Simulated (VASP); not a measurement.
# ZnF2 (P4_2/mnm) in VASP: notebook

Runs on ZnF2. Level: PBE. Tasks: single point.

Program: VASP 6.6.1. These are calculated values, not measurements. Logs are shortened: lines on timing, memory, paths and dates and some standing lists are left out, and cuts for length are marked.

## (1) The cell of the first run

Symmetry: P4_2/mnm, No. 136, tetragonal system. The conventional cell has a = 4.703 Å, b = 4.703 Å, c = 3.127 Å, α = 90.00°, β = 90.00°, γ = 90.00°. Zn (site symmetry mmm) has 6 F at 2.02 to 2.04 Å within 2.7 Å. F (site symmetry m2m) has 3 Zn at 2.02 to 2.04 Å and 1 F at 2.62 Å within 2.7 Å.

## (2) Single point, PBE

INCAR reads:

```
ALGO = Normal
EDIFF = 1E-6
ENCUT = 600
GGA = PE
GGA_COMPAT = F
ISIF = 2
ISMEAR = -1
LASPH = T
LCHARG = F
LREAL = F
LWAVE = F
NBANDS = 35
NELM = 120
PREC = Accurate
SIGMA = 0.02
```

KPOINTS reads:

```
k-points
0
Gamma
  6 6 8
```

POSCAR reads:

```
ZnF2
1.0
    4.7033667425      0.0000000000      0.0000000000
    0.0000000000      4.7033667425      0.0000000000
    0.0000000000      0.0000000000      3.1267876133
Zn F
2 4
Direct
    0.0000000000      0.0000000000      0.0000000000
    0.5000000000      0.5000000000      0.5000000000
    0.3031909069      0.3031909069      0.0000000000
    0.1968090931      0.8031909069      0.5000000000
    0.8031909069      0.1968090931      0.5000000000
    0.6968090931      0.6968090931      0.0000000000
```

Potentials or basis: VASP PAW PBE potentials, release 64 (Zn, F).

The run is started by

```bash
$ cat potpaw_PBE.64/Zn/POTCAR potpaw_PBE.64/F/POTCAR > POTCAR
$ mpirun -np 1 vasp_std > vasp.out
```

OUTCAR:

```text
EDIFF = 1E-6
   ENCUT = 600
   GGA = PE
   ISIF = 2
   ISMEAR = -1
   LASPH = T
   LREAL = F
   NELM = 120
   PREC = Accurate

 ion  position               nearest neighbor table
   1  0.000  0.000  0.000-   3 2.02   6 2.02   5 2.04   4 2.04   4 2.04   5 2.04
   2  0.500  0.500  0.500-   4 2.02   5 2.02   3 2.04   6 2.04   3 2.04   6 2.04
   3  0.303  0.303  0.000-   1 2.02   2 2.04   2 2.04
   4  0.197  0.803  0.500-   2 2.02   1 2.04   1 2.04
   5  0.803  0.197  0.500-   2 2.02   1 2.04   1 2.04
   6  0.697  0.697  0.000-   1 2.02   2 2.04   2 2.04

  LATTYP: Found a simple tetragonal cell.
 ALAT       =     4.7033667425
 C/A-ratio  =     0.6647977469

  Lattice vectors:

 A1 = (   4.7033667425,   0.0000000000,   0.0000000000)
 A2 = (   0.0000000000,   4.7033667425,   0.0000000000)
 A3 = (   0.0000000000,   0.0000000000,   3.1267876133)

Analysis of symmetry for initial positions (statically):
=====================================================================
 Subroutine PRICEL returns:
 Original cell was already a primitive cell.

 Routine SETGRP: Setting up the symmetry group for a
 simple tetragonal supercell.

 Subroutine GETGRP returns: Found 16 space group operations
 (whereof  8 operations were pure point group operations)
 out of a pool of 16 trial point group operations.

The static configuration has the point symmetry D_2h.
 The point group associated with its full space group is D_4h.

Analysis of symmetry for dynamics (positions and initial velocities):
=====================================================================
 Subroutine PRICEL returns:
 Original cell was already a primitive cell.

 Routine SETGRP: Setting up the symmetry group for a
 simple tetragonal supercell.

 Subroutine GETGRP returns: Found 16 space group operations
 (whereof  8 operations were pure point group operations)
 out of a pool of 16 trial point group operations.

The dynamic configuration has the point symmetry D_2h.
 The point group associated with its full space group is D_4h.

 Subroutine INISYM returns: Found 16 space group operations
 (whereof  8 operations are pure point group operations),
 and found     1 'primitive' translations

----------------------------------------------------------------------------------------

                                     Primitive cell

  volume of cell :      69.1697

  direct lattice vectors                    reciprocal lattice vectors
     4.703366743  0.000000000  0.000000000     0.212613656  0.000000000  0.000000000
     0.000000000  4.703366743  0.000000000     0.000000000  0.212613656  0.000000000
     0.000000000  0.000000000  3.126787613     0.000000000  0.000000000  0.319817053

  length of vectors
     4.703366743  4.703366743  3.126787613     0.212613656  0.212613656  0.319817053

  position of ions in fractional coordinates (direct lattice)
     0.000000000  0.000000000  0.000000000
     0.500000000  0.500000000  0.500000000
     0.303190907  0.303190907  0.000000000
     0.196809093  0.803190907  0.500000000
     0.803190907  0.196809093  0.500000000
     0.696809093  0.696809093  0.000000000

  ion indices of the primitive-cell ions
   primitive index   ion index
                 1           1
                 2           2
                 3           3
                 4           4
                 5           5
                 6           6

----------------------------------------------------------------------------------------

 KPOINTS: k-points

Automatic generation of k-mesh.
 Grid dimensions read from file:
 generate k-points for:    6    6    8

 Generating k-lattice:

  Cartesian coordinates                     Fractional coordinates (reciprocal lattice)
     0.035435609  0.000000000  0.000000000     0.166666667  0.000000000  0.000000000
     0.000000000  0.035435609  0.000000000     0.000000000  0.166666667  0.000000000
     0.000000000  0.000000000  0.039977132     0.000000000  0.000000000  0.125000000

  Length of vectors
     0.035435609  0.035435609  0.039977132

  Shift w.r.t. Gamma in fractional coordinates (k-lattice)
     0.000000000  0.000000000  0.000000000

 Subroutine IBZKPT returns following result:
 ===========================================

 Found     50 irreducible k-points:

 Following reciprocal coordinates:
            Coordinates               Weight
  0.000000  0.000000  0.000000      1.000000
  0.166667  0.000000  0.000000      4.000000
  0.333333  0.000000  0.000000      4.000000
  0.500000  0.000000  0.000000      2.000000
  0.166667  0.166667  0.000000      4.000000
  0.333333  0.166667  0.000000      8.000000
[... 16 lines left out ...]
  0.333333  0.000000  0.250000      8.000000
  0.500000  0.000000  0.250000      4.000000
 [... further k-points ...]
   k-points           NKPTS =     50   k-points in BZ     NKDIM =     50   number of bands    NBANDS=     35
   number of dos      NEDOS =    301   number of ions     NIONS =      6
   total plane-waves  NPLWV =  44800
   dimension x,y,z NGX =    40 NGY =   40 NGZ =   28
   dimension x,y,z NGXF=    80 NGYF=   80 NGZF=   56
   ions per type =               2   4
   NGX,Y,Z   is equivalent  to a cutoff of  14.14, 14.14, 14.89 a.u.
   NGXF,Y,Z  is equivalent  to a cutoff of  28.28, 28.28, 29.77 a.u.
 SYSTEM =  unknown system
   PREC   = accura    normal or accurate (medium, high low for compatibility)
   ISTART =      0    job   : 0-new  1-cont  2-samecut
   ICHARG =      2    charge: 1-file 2-atom 10-const
   ISPIN  =      1    spin polarized calculation?
   LNONCOLLINEAR =      F non collinear calculations
   LSORBIT =      F    spin-orbit coupling
   LASPH  =      T    aspherical Exc in radial PAW
   ENCUT  =  600.0 eV  44.10 Ry    6.64 a.u.   9.39  9.39  6.24*2*pi/ulx,y,z
   NELM   =    120;   NELMIN=  2; NELMDL= -5     # of ELM steps
   EDIFF  = 0.1E-05   stopping-criterion for ELM
   LREAL  =      F    real-space projection
   EDIFFG = 0.1E-04   stopping-criterion for IOM
   NSW    =      0    number of steps for IOM
   IBRION =     -1    ionic relax: 0-MD 1-quasi-New 2-CG
   NFREE  =      0    steps in history (QN), initial steepest desc. (CG)
   ISIF   =      2    stress and relaxation
   ISYM   =      2    0-nonsym 1-usesym 2-fastsym
   POTIM  = 0.5000    time-step for ionic-motion
   TEBEG  =    0.0;   TEEND  =   0.0 temperature during run
   PSTRESS=    0.0 pullay stress
   NELECT =      52.0000    total number of electrons
   NUPDOWN=      -1.0000    fix difference up-down
   EMIN   =  10.00;   EMAX   =-10.00  energy-range for DOS
   EFERMI =   0.00;   METHOD = LEGACY
   ISMEAR =    -1;   SIGMA  =   0.02  broadening in eV -4-tet -1-fermi 0-gaus
   EFERMI_NEDOS =   21; number of points for ismear=-14 and -15
   IALGO  =     38    algorithm
   IMIX   =      4    mixing-type and parameters
     AMIX     =   0.40;   BMIX     =  1.00
     AMIX_MAG =   1.60;   BMIX_MAG =  1.00
  volume/ion in A,a.u.               =      11.53        77.80
  Fermi-wavevector in a.u.,A,eV,Ry     =   1.488575  2.812998 30.148526  2.215854
  Thomas-Fermi vector in A             =   2.601592
   LORBIT       =      0    0 simple, 1 ext, 2 COOP (PROOUT), +10 PAW based schemes
   GGA     = PE    functional components
   LHFCALC =     F    Hartree Fock is set to
   AEXX    =    0.0000 exact exchange contribution
   IVDW    =     0    specifies the selected vdW correction
   LEPSILON=     F    determine dielectric tensor
   LRPA    =     F    only Hartree local field effects (RPA)
 non-spin polarized calculation
  energy-cutoff  :      600.00
  volume of cell :       69.17
 maximum number of plane-waves:      2338
 NGX is ok and might be reduce to    40

 number of electron      52.0000011 magnetization

 Free energy of the ion-electron system (eV)
  ---------------------------------------------------
  ext. energy  EPLUGINS =         0.00000000
  ---------------------------------------------------
  free energy    TOTEN  =       -23.15609229 eV

  energy without entropy =      -23.15609229  energy(sigma->0) =      -23.15609229

 E-fermi :  -0.6089     XC(G=0): -10.2905

 val. band max:       -1.0901587543   @ k =   0.0000   0.0000   0.0000
 cond. band min:       2.4173745508   @ k =   0.0000   0.0000   0.0000
 fundamental gap:      3.5075333051
 Fermi energy:        -0.6089310038

 k-point     1 :       0.0000    0.0000    0.0000
  band No.  band energies     occupation
      1     -23.0151      2.00000
      2     -22.2363      2.00000
      3     -22.2363      2.00000
      4     -22.1996      2.00000
      5      -7.3723      2.00000
      6      -6.4755      2.00000
[... 27 lines left out ...]
     34      13.9545      0.00000
     35      13.9545      0.00000

 k-point     2 :       0.1667    0.0000    0.0000
  band No.  band energies     occupation
      1     -22.9724      2.00000
      2     -22.3316      2.00000
      3     -22.2273      2.00000
      4     -22.1622      2.00000
      5      -7.2375      2.00000
      6      -6.4327      2.00000
[... 27 lines left out ...]
     34      14.5312      0.00000
     35      14.5427      0.00000

 k-point     3 :       0.3333    0.0000    0.0000
  band No.  band energies     occupation
      1     -22.8527      2.00000
      2     -22.4939      2.00000
      3     -22.2037      2.00000
      4     -22.1553      2.00000
      5      -6.8774      2.00000
      6      -6.3505      2.00000
[... 27 lines left out ...]
     34      14.9778      0.00000
     35      15.1504      0.00000
[... 723 lines left out ...]
 k-point    23 :       0.3333    0.0000    0.2500
  band No.  band energies     occupation
      1     -22.6929      2.00000
      2     -22.4173      2.00000
      3     -22.1998      2.00000
      4     -22.1822      2.00000
      5      -6.5273      2.00000
      6      -6.0702      2.00000
[... 27 lines left out ...]
     34      13.4762      0.00000
     35      14.1043      0.00000

 k-point    24 :       0.5000    0.0000    0.2500
  band No.  band energies     occupation
      1     -22.5589      2.00000
      2     -22.5589      2.00000
      3     -22.1887      2.00000
      4     -22.1887      2.00000
      5      -6.1611      2.00000
      6      -6.1611      2.00000
[... 27 lines left out ...]
     34      13.1265      0.00000
     35      15.2038      0.00000

 [... further k-points ...]

------------------------ aborting loop because EDIFF is reached ----------------------------------------

  FORCE on cell =-STRESS in cart. coord.  units (eV):
  Direction    XX          YY          ZZ          XY          YZ          ZX
  --------------------------------------------------------------------------------------
  -------------------------------------------------------------------------------------
  Total        2.8625041      2.8625041      3.3665497      0.0000000      0.0000000      0.0000000
  in kB       66.3041375     66.3041375     77.9793369      0.0000000      0.0000000      0.0000000
  external PRESSURE =      70.1958707 kB  Pullay stress =       0.0000000 kB

 VOLUME and BASIS-vectors are now :
 -----------------------------------------------------------------------------
  energy-cutoff  :      600.00
  volume of cell :       69.17
      direct lattice vectors                 reciprocal lattice vectors
     4.703366743  0.000000000  0.000000000     0.212613656  0.000000000  0.000000000
     0.000000000  4.703366743  0.000000000     0.000000000  0.212613656  0.000000000
     0.000000000  0.000000000  3.126787613     0.000000000  0.000000000  0.319817053

 POSITION                                       TOTAL-FORCE (eV/Angst)
 -----------------------------------------------------------------------------------
      0.00000      0.00000      0.00000        -0.000000      0.000000     -0.000000
      2.35168      2.35168      1.56339        -0.000000      0.000000     -0.000000
      1.42602      1.42602      0.00000        -0.030502     -0.030502     -0.000000
      0.92567      3.77770      1.56339         0.030502     -0.030502     -0.000000
      3.77770      0.92567      1.56339        -0.030502      0.030502     -0.000000
      3.27735      3.27735      0.00000         0.030502      0.030502      0.000000
 -----------------------------------------------------------------------------------
    total drift:                                0.000000      0.000000     -0.000000

  FREE ENERGIE OF THE ION-ELECTRON SYSTEM (eV)
  ---------------------------------------------------
  free  energy   TOTEN  =       -23.1560922925 eV

  energy  without entropy=      -23.1560922925  energy(sigma->0) =      -23.15609229
```

Wall time 92 s (1 thread of Oxide Virtual Turin-like, shared host); peak memory 0.23 GiB.

Results:

| Property | Result |
| --- | --- |
| Free energy | -23.1561 eV |
| Pressure | 7.0 GPa |
| Largest force | 0.043 eV/Å |
| Band gap on the k mesh | 3.51 eV |

Forces in eV/Å, atoms in the order of the input:
```
Zn   0.000  0.000  0.000
Zn   0.000  0.000  0.000
F   -0.031 -0.031  0.000
F    0.031 -0.031  0.000
F   -0.031  0.031  0.000
F    0.031  0.031  0.000
```

Caveat: the cell stands under pressure; the structure was generated, so it needn't be the stable form of ZnF2. A k mesh can miss the band edges.

## (3) Single point, PBE

This run uses another cell than the first one, of 12.20 Å³/atom.

INCAR reads:

```
PREC = Accurate ; ENCUT = 600
EDIFF = 1E-6 ; ISMEAR = -1
SIGMA = 0.02 ; LREAL = F
LASPH = T ; NELM = 120
ALGO = Normal ; ISIF = 2
LWAVE = F ; LCHARG = T
GGA = PE ; LELF = T
LVHAR = T ; NBANDS = 35
GGA_COMPAT = F
```

KPOINTS reads:

```
regular mesh
0
Gamma
  6 6 8
```

POSCAR reads:

```
ZnF2
1.0
    4.8006864213      0.0000000000      0.0000000000
    0.0000000000      4.8006864213      0.0000000000
    0.0000000000      0.0000000000      3.1754779605
Zn F
2 4
Direct
    0.0000000000      0.0000000000      0.0000000000
    0.5000000000      0.5000000000      0.5000000000
    0.3043954847      0.3043954847      0.0000000000
    0.1956045153      0.8043954847      0.5000000000
    0.8043954847      0.1956045153      0.5000000000
    0.6956045153      0.6956045153      0.0000000000
```

Potentials or basis: VASP PAW PBE potentials, release 64 (Zn, F).

The run is started by

```bash
$ cat potpaw_PBE.64/Zn/POTCAR potpaw_PBE.64/F/POTCAR > POTCAR
$ mpirun -np 1 vasp_std > vasp.out
```

OUTCAR:

```text
PREC = Accurate
   ENCUT = 600
   EDIFF = 1E-6
   ISMEAR = -1
   LREAL = F
   LASPH = T
   NELM = 120
   ISIF = 2
   GGA = PE

 ion  position               nearest neighbor table
   1  0.000  0.000  0.000-   3 2.07   6 2.07   5 2.07   4 2.07   4 2.07   5 2.07
   2  0.500  0.500  0.500-   4 2.07   5 2.07   3 2.07   6 2.07   3 2.07   6 2.07
   3  0.304  0.304  0.000-   1 2.07   2 2.07   2 2.07
   4  0.196  0.804  0.500-   2 2.07   1 2.07   1 2.07
   5  0.804  0.196  0.500-   2 2.07   1 2.07   1 2.07
   6  0.696  0.696  0.000-   1 2.07   2 2.07   2 2.07
[... 1121 lines left out ...]
  -------------------------------------------------------------------------------------
  Total        0.0980409      0.0980409      0.2190488      0.0000000      0.0000000      0.0000000
  in kB        2.1463579      2.1463579      4.7955196      0.0000000      0.0000000      0.0000000
  external PRESSURE =       3.0294118 kB  Pullay stress =       0.0000000 kB

 VOLUME and BASIS-vectors are now :
 -----------------------------------------------------------------------------
  energy-cutoff  :      600.00
  volume of cell :       73.18
      direct lattice vectors                 reciprocal lattice vectors
     4.800686421  0.000000000  0.000000000     0.208303545  0.000000000  0.000000000
     0.000000000  4.800686421  0.000000000     0.000000000  0.208303545  0.000000000
     0.000000000  0.000000000  3.175477960     0.000000000  0.000000000  0.314913223

 POSITION                                       TOTAL-FORCE (eV/Angst)
 -----------------------------------------------------------------------------------
      0.00000      0.00000      0.00000         0.000000      0.000000      0.000000
      2.40034      2.40034      1.58774         0.000000      0.000000      0.000000
      1.46131      1.46131      0.00000        -0.009713     -0.009713      0.000000
      0.93904      3.86165      1.58774         0.009713     -0.009713      0.000000
      3.86165      0.93904      1.58774        -0.009713      0.009713      0.000000
      3.33938      3.33938      0.00000         0.009713      0.009713      0.000000
 -----------------------------------------------------------------------------------
    total drift:                                0.000000      0.000000      0.000000

  FREE ENERGIE OF THE ION-ELECTRON SYSTEM (eV)
  ---------------------------------------------------
  free  energy   TOTEN  =       -23.2526463165 eV

  energy  without entropy=      -23.2526463165  energy(sigma->0) =      -23.25264632
```

OSZICAR:

```text
N       E                     dE             d eps       ncg     rms          rms(c)
DAV:   1     0.637860457391E+03    0.63786E+03   -0.29115E+04  3508   0.220E+03
DAV:   2     0.541680071916E+02   -0.58369E+03   -0.54647E+03  3735   0.528E+02
DAV:   3    -0.239821154669E+02   -0.78150E+02   -0.77307E+02  3784   0.192E+02
DAV:   4    -0.261031392763E+02   -0.21210E+01   -0.21151E+01  4135   0.336E+01
DAV:   5    -0.261179937361E+02   -0.14854E-01   -0.14851E-01  3949   0.291E+00    0.133E+01
DAV:   6    -0.231931407151E+02    0.29249E+01   -0.63030E+00  5145   0.435E+01    0.775E+00
DAV:   7    -0.232904550420E+02   -0.97314E-01   -0.20326E+00  3656   0.954E+00    0.483E+00
DAV:   8    -0.232961320140E+02   -0.56770E-02   -0.43383E-01  5252   0.115E+01    0.154E+00
DAV:   9    -0.232512925324E+02    0.44839E-01   -0.17782E-01  5317   0.134E+01    0.364E-01
DAV:  10    -0.232526971354E+02   -0.14046E-02   -0.26618E-02  4844   0.199E+00    0.186E-01
DAV:  11    -0.232525751984E+02    0.12194E-03   -0.28219E-03  5114   0.618E-01    0.276E-02
DAV:  12    -0.232526463526E+02   -0.71154E-04   -0.26167E-04  4151   0.179E-01    0.167E-02
DAV:  13    -0.232526463762E+02   -0.23613E-07   -0.57240E-05  4853   0.789E-02    0.824E-03
DAV:  14    -0.232526461313E+02    0.24491E-06   -0.10822E-05  3975   0.481E-02    0.155E-03
DAV:  15    -0.232526463165E+02   -0.18528E-06   -0.77686E-07  1959   0.178E-02
   1 F= -.23252646E+02 E0= -.23252646E+02  d E =-.210928E-11
```

Wall time 2.4 min (1 thread of Oxide Virtual Turin-like, shared host); peak memory 0.23 GiB.

What came out:

| Property | Result |
| --- | --- |
| Free energy | -23.2526 eV |
| Pressure | 0.3 GPa |
| Largest force | 0.014 eV/Å |
| Band gap on the k mesh | 3.46 eV |

Forces on the atoms (eV/Å):
```
Zn   0.000  0.000  0.000
Zn   0.000  0.000  0.000
F   -0.010 -0.010  0.000
F    0.010 -0.010  0.000
F   -0.010  0.010  0.000
F    0.010  0.010  0.000
```

Stress tensor (GPa, compression positive):
```
0.21 0.00 0.00
0.00 0.21 0.00
0.00 0.00 0.48
```

Caveat: the structure was generated, so it needn't be the stable form of ZnF2.
